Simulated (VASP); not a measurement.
# Cd16Te16O (a cell with a defect) in VASP: notebook, part 2 of 2

VASP 6.6.1.

### 3 Single point, PBE

Contents of INCAR:

```
SYSTEM = Cd16Te16O
PREC = Accurate
ENCUT = 520
EDIFF = 1E-6
ISMEAR = -1
SIGMA = 0.01
LREAL = Auto
LASPH = .True.
NELM = 120
ALGO = Normal
ISIF = 2
LWAVE = .False.
LCHARG = .True.
GGA = PE
LELF = .True.
LVHAR = .True.
NELECT = 296.0
NBANDS = 169
GGA_COMPAT = .False.
```

Contents of KPOINTS:

```
Automatic mesh
0
Gamma
  1 1 1
  0.25 0.25 0.25
```

Contents of POSCAR:

```
Cd16Te16O
1.0
   -6.5562488700      6.5562488700     -6.5562488700
    6.5562488700      6.5562488700      6.5562488700
    6.5562488700     -6.5562488700     -6.5562488700
Cd Te O
16 16 1
Direct
    0.0076562072      0.0104173135      0.0018369498
   -0.0453634397      0.2012480042      0.7033865083
    0.0039440998      0.5065278280      0.4961495612
    0.0291135989      0.7501509015      0.2507937134
    0.2500740183      0.0102341295      0.7581431240
    0.2556309306      0.2633728576      0.5033425462
    0.2979348464      0.5254105005      0.2344047687
    0.2521031512      0.7338183915     -0.0054563212
    0.4973197425      0.0036300483      0.5062223179
    0.4995315256      0.2443063147      0.2492705863
    0.4937514674      0.5216807763      0.0352554494
    0.5024356252      0.7514643049      0.7644636589
    0.7459841896     -0.0122199449      0.2421172581
    0.7592382624      0.2632307794      0.0118478571
    0.7524443623      0.5114280386      0.7551115124
    0.6965312163      0.7116857661      0.4389246133
   -0.0212459903     -0.0283152766      0.7293952830
   -0.0070413739      0.2477800236      0.4847351836
    0.0279450191      0.5019538711      0.2518960205
    0.0116266941      0.7589939154     -0.0011307533
    0.2534507968      0.0130169708      0.5076765794
    0.2565106257      0.2620928574      0.2520251340
    0.1980275651      0.4583257987     -0.0605184470
    0.2504447333      0.7567549827      0.7522568313
    0.4976214394     -0.0097026518      0.2489586702
    0.5046036332      0.2587565746      0.0054652440
    0.5028251010      0.5038205635      0.7676855470
    0.5024506490      0.7675763382      0.5279200147
    0.7556514553      0.0084215839      0.0034153676
    0.7438515677      0.2561104731      0.7518424175
    0.7500224744      0.4988096951      0.4980107627
    0.7884942446      0.7610138967      0.2454972396
    0.4972525547      0.6245493545      0.2356647117
```

Potentials or basis: VASP PAW PBE potentials, release 64 (Cd, Te, O).

Started as:

```
> cat potpaw_PBE.64/Cd/POTCAR potpaw_PBE.64/Te/POTCAR potpaw_PBE.64/O/POTCAR > POTCAR
> mpirun -np 1 vasp_std > vasp.out
```

OUTCAR:

```text
SYSTEM = Cd16Te16O
   PREC = Accurate
   ENCUT = 520
   EDIFF = 1E-6
   ISMEAR = -1
   LREAL = Auto
   LASPH = .True.
   NELM = 120
   ISIF = 2
   GGA = PE
   NELECT = 296.0

 ion  position               nearest neighbor table
   1  0.008  0.010  0.002-  22 2.84  20 2.86  29 2.86  17 2.86
   2  0.955  0.201  0.703-  23 2.80  17 2.81  30 2.84  18 2.84
   3  0.004  0.507  0.496-  24 2.85  18 2.86  19 2.86  31 2.86
   4  0.029  0.750  0.251-  32 2.76  19 2.82  20 2.84  21 2.84
   5  0.250  0.010  0.758-  26 2.84  17 2.85  24 2.86  21 2.87
   6  0.256  0.263  0.503-  21 2.85  22 2.85  27 2.86  18 2.86
   7  0.298  0.525  0.234-  33 2.16  23 2.88  28 2.92  22 2.95  19 3.07  11 3.66  16 3.70
   8  0.252  0.734  0.995-  23 2.78  24 2.84  20 2.85  25 2.87
   9  0.497  0.004  0.506-  28 2.79  21 2.81  30 2.82  25 2.88
  10  0.500  0.244  0.249-  22 2.84  26 2.85  31 2.85  25 2.88
  11  0.494  0.522  0.035-  33 2.16  23 2.90  32 2.93  26 2.94  27 3.02   7 3.66  16 3.75
  12  0.502  0.751  0.764-  28 2.75  27 2.83  24 2.84  29 2.84
  13  0.746  0.988  0.242-  32 2.78  29 2.83  18 2.84  25 2.86
  14  0.759  0.263  0.012-  19 2.85  29 2.85  26 2.85  30 2.87
  15  0.752  0.511  0.755-  20 2.84  30 2.86  27 2.86  31 2.87
  16  0.697  0.712  0.439-  33 2.22  32 2.86  28 2.88  31 2.91  17 3.17   7 3.70  11 3.75
  17  0.979  0.972  0.729-   2 2.81   5 2.85   1 2.86  16 3.17
  18  0.993  0.248  0.485-   2 2.84  13 2.84   3 2.86   6 2.86
  19  0.028  0.502  0.252-   4 2.82  14 2.85   3 2.86   7 3.07
  20  0.012  0.759  0.999-   4 2.84  15 2.84   8 2.85   1 2.86
  21  0.253  0.013  0.508-   9 2.81   4 2.84   6 2.85   5 2.87
  22  0.257  0.262  0.252-   1 2.84  10 2.84   6 2.85   7 2.95
[... 8 lines left out ...]
  31  0.750  0.499  0.498-  10 2.85   3 2.86  15 2.87  16 2.91
  32  0.788  0.761  0.245-   4 2.76  13 2.78  16 2.86  11 2.93
  33  0.497  0.625  0.236-   7 2.16  11 2.16  16 2.22

  LATTYP: Found a body centered cubic cell.
 ALAT       =    13.1124977400

  Lattice vectors:

 A1 = (  -6.5562488700,   6.5562488700,  -6.5562488700)
 A2 = (   6.5562488700,   6.5562488700,   6.5562488700)
 A3 = (   6.5562488700,  -6.5562488700,  -6.5562488700)

Analysis of symmetry for initial positions (statically):
[... 191 lines left out ...]
   IVDW    =     0    specifies the selected vdW correction
   LEPSILON=     F    determine dielectric tensor
   LRPA    =     F    only Hartree local field effects (RPA)
 non-spin polarized calculation
  energy-cutoff  :      520.00
  volume of cell :     1127.27
 maximum number of plane-waves:     30284
 NGX is ok and might be reduce to    84
   NGX = 43   NGY = 43   NGZ = 43

 number of electron     296.0000004 magnetization

 Free energy of the ion-electron system (eV)
  ---------------------------------------------------
  ext. energy  EPLUGINS =         0.00000000
  ---------------------------------------------------
  free energy    TOTEN  =       -75.04315226 eV

  energy without entropy =      -75.04315226  energy(sigma->0) =      -75.04315226

 E-fermi :   2.6537     XC(G=0):  -8.5433

 val. band max:        2.3480115495   @ k =   0.2500   0.2500   0.2500
 cond. band min:       3.9127053927   @ k =   0.2500   0.2500   0.2500
 fundamental gap:      1.5646938432
 Fermi energy:         2.6536640724

 k-point     1 :       0.2500    0.2500    0.2500
  band No.  band energies     occupation
      1     -13.9362      2.00000
      2      -8.7433      2.00000
      3      -8.7158      2.00000
      4      -8.7097      2.00000
      5      -8.6239      2.00000
      6      -8.5257      2.00000
[... 152 lines left out ...]
    159       4.9810      0.00000
    160       5.0340      0.00000
 [bands above 160 left out]

------------------------ aborting loop because EDIFF is reached ----------------------------------------

  FORCE on cell =-STRESS in cart. coord.  units (eV):
  Direction    XX          YY          ZZ          XY          YZ          ZX
  --------------------------------------------------------------------------------------
  -------------------------------------------------------------------------------------
  Total       25.5601898     25.7732585     25.1191026     -1.1072428     -1.7192769     -1.2471410
  in kB       36.3285758     36.6314094     35.7016607     -1.5737189     -2.4436001     -1.7725556
  external PRESSURE =      36.2205487 kB  Pullay stress =       0.0000000 kB

 VOLUME and BASIS-vectors are now :
 -----------------------------------------------------------------------------
  energy-cutoff  :      520.00
  volume of cell :     1127.27
      direct lattice vectors                 reciprocal lattice vectors
    -6.556248870  6.556248870 -6.556248870     0.000000000  0.076263121 -0.076263121
     6.556248870  6.556248870  6.556248870     0.076263121  0.076263121  0.000000000
     6.556248870 -6.556248870 -6.556248870     0.076263121  0.000000000 -0.076263121

 POSITION                                       TOTAL-FORCE (eV/Angst)
 -----------------------------------------------------------------------------------
      0.03015      0.10645      0.00606        -0.015085      0.028325      0.047827
     -0.32783      2.96669     -9.55098         0.044043      0.046664     -0.039868
      6.54794      0.09390      0.04218         0.017691      0.003736      0.031380
      6.37157      3.46479      3.08303        -0.011864      0.039078     -0.012669
      3.39813     -3.26393     -6.54302         0.010450     -0.001931      0.043694
      3.35080      0.10268     -3.24928         0.009693      0.006865      0.004732
[... 25 lines left out ...]
      1.42937      8.54942     -1.78971        -0.018578      0.079416      0.018590
      2.37967      5.80974     -0.71049        -0.036236     -0.127120     -0.327045
 -----------------------------------------------------------------------------------
    total drift:                               -0.024929      0.009454      0.002205

  FREE ENERGIE OF THE ION-ELECTRON SYSTEM (eV)
  ---------------------------------------------------
  free  energy   TOTEN  =       -75.0431522638 eV

  energy  without entropy=      -75.0431522638  energy(sigma->0) =      -75.04315226
```

OSZICAR:

```text
N       E                     dE             d eps       ncg     rms          rms(c)
DAV:   1     0.200372788983E+04    0.20037E+04   -0.13223E+05   338   0.153E+03
DAV:   2     0.673737271263E+02   -0.19364E+04   -0.18873E+04   371   0.357E+02
DAV:   3    -0.791371855388E+02   -0.14651E+03   -0.14522E+03   372   0.925E+01
DAV:   4    -0.827470213626E+02   -0.36098E+01   -0.35977E+01   380   0.124E+01
DAV:   5    -0.828282056411E+02   -0.81184E-01   -0.81160E-01   380   0.181E+00    0.245E+01
DAV:   6    -0.751654092226E+02    0.76628E+01   -0.28505E+01   420   0.178E+01    0.195E+01
DAV:   7    -0.751079470278E+02    0.57462E-01   -0.63605E+00   340   0.566E+00    0.116E+01
DAV:   8    -0.750840746505E+02    0.23872E-01   -0.18469E+00   364   0.362E+00    0.236E+00
DAV:   9    -0.750361288895E+02    0.47946E-01   -0.44156E-01   444   0.198E+00    0.163E+00
DAV:  10    -0.750423515413E+02   -0.62227E-02   -0.18995E-01   356   0.707E-01    0.100E+00
DAV:  11    -0.750418360650E+02    0.51548E-03   -0.73673E-02   428   0.508E-01    0.403E-01
DAV:  12    -0.750424606439E+02   -0.62458E-03   -0.11466E-02   372   0.254E-01    0.168E-01
DAV:  13    -0.750429246151E+02   -0.46397E-03   -0.20840E-03   364   0.908E-02    0.729E-02
DAV:  14    -0.750430668032E+02   -0.14219E-03   -0.34283E-04   380   0.356E-02    0.548E-02
DAV:  15    -0.750431410999E+02   -0.74297E-04   -0.17134E-04   388   0.272E-02    0.987E-03
DAV:  16    -0.750431514057E+02   -0.10306E-04   -0.37058E-05   324   0.114E-02    0.111E-02
DAV:  17    -0.750431522638E+02   -0.85817E-06   -0.24607E-06   268   0.340E-03
   1 F= -.75043152E+02 E0= -.75043152E+02  d E =-.344439E-13
```

stdout:

```text
POSCAR found type information on POSCAR CdTeO
 POSCAR found :  3 types and      33 ions
 scaLAPACK will be used
 LDA part: xc-table for (Slater+PW92), standard interpolation
 POSCAR, INCAR and KPOINTS ok, starting setup
 FFT: planning ... GRIDC
 FFT: planning ... GRID_SOFT
 FFT: planning ... GRID
 WAVECAR not read
 entering main loop
 the old and the new charge density differ
 old charge density:   294.00000 new  296.00000
    0.245E+01
```

Wall time 13 min (1 thread of Oxide Virtual Turin-like, shared host); peak memory 1.1 GiB.

What came out:

- Free energy: -75.0432 eV
- Largest force: 0.353 eV/Å

Forces in eV/Å, atoms in the order of the input:
```
Cd  -0.015  0.028  0.048
Cd   0.044  0.047 -0.040
Cd   0.018  0.004  0.031
Cd  -0.012  0.039 -0.013
Cd   0.010 -0.002  0.044
Cd   0.010  0.007  0.005
Cd   0.038 -0.189 -0.031
Cd   0.037 -0.001  0.123
Cd   0.008 -0.001 -0.015
Cd  -0.040 -0.027 -0.036
Cd  -0.122  0.014 -0.040
Cd   0.039 -0.026 -0.026
Cd   0.011  0.091 -0.020
Cd  -0.008  0.018  0.030
Cd  -0.005  0.009  0.036
Cd  -0.026 -0.027  0.083
Te  -0.035 -0.018  0.068
Te   0.041  0.030 -0.011
Te  -0.007  0.017 -0.001
Te   0.007 -0.007  0.044
Te   0.009  0.021  0.005
Te  -0.031 -0.016 -0.020
Te   0.059  0.052 -0.009
Te   0.005  0.013  0.039
Te  -0.053 -0.032 -0.033
Te  -0.023 -0.017 -0.004
Te   0.019 -0.024 -0.018
Te   0.066 -0.045 -0.004
Te   0.010  0.037  0.015
Te   0.009  0.037  0.013
Te  -0.009  0.015  0.046
Te  -0.019  0.079  0.019
O   -0.036 -0.127 -0.327
```

Caveat: the k points lie up to 0.68 Å⁻¹ apart; the cell carries a net charge on a neutralising background, which shifts energy and pressure; the cell is charged against a uniform background, so pressure and absolute levels hang on convention; spin-orbit coupling is left out, which moves the levels of the heavy elements.
